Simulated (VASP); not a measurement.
A run of VASP 6.6.1 is set up as follows.

Contents of INCAR:

```
SYSTEM = TmTaSe4
PREC     = Accurate       ! precision mode
ENCUT    = 500            ! plane-wave cutoff, eV
EDIFF    = 1E-6           ! SCF threshold, eV
ISMEAR   = 0              ! smearing method
SIGMA    = 0.1            ! smearing width, eV
LREAL    = .False.        ! projectors in reciprocal space
LASPH    = .True.         ! aspherical terms in the spheres
NELM     = 200            ! most SCF steps
ALGO     = Normal         ! electronic algorithm
ISIF     = 2              ! what is computed and relaxed
LWAVE    = .False.        ! write WAVECAR
LCHARG   = .False.        ! write CHGCAR
GGA      = PE             ! functional
NBANDS   = 31             ! bands
GGA_COMPAT= .False.      
LMAXMIX  = 6              ! l up to which the mixer works
```

Contents of KPOINTS:

```
Automatic mesh
0
Gamma
  4 4 4
  0 0 0
```

Contents of POSCAR:

```
TmTaSe4
1.0
    0.0000000000      4.9260226583      4.9260226583
    4.9260226583      0.0000000000      4.9260226583
    4.9260226583      4.9260226583      0.0000000000
Tm Ta Se
1 1 4
Direct
    0.5000000000      0.5000000000      0.5000000000
    0.2500000000      0.2500000000      0.2500000000
    0.1115087601      0.1115087601      0.1115087601
    0.1115087601      0.1115087601      0.6654737196
    0.1115087601      0.6654737196      0.1115087601
    0.6654737196      0.1115087601      0.1115087601
```

Potentials or basis: VASP PAW PBE potentials, release 64 (Tm_3, Ta_pv, Se), 4f in core.

Run with:

```console
$ cat potpaw_PBE.64/Tm_3/POTCAR potpaw_PBE.64/Ta_pv/POTCAR potpaw_PBE.64/Se/POTCAR > POTCAR
$ mpirun -np 1 vasp_std > vasp.out
```

(1) Predict the largest force.

(2) Estimate the pressure.

Answers

(1) 0.036 eV/Å.

(2) 0.2 GPa.

Caveat: the run has no spin polarisation.

Timing: the PBE single point behind this (6 atoms in its input) took 67 s (wall time) on one MPI rank of Intel Xeon 6975P-C (Granite Rapids). The host was shared with other jobs.
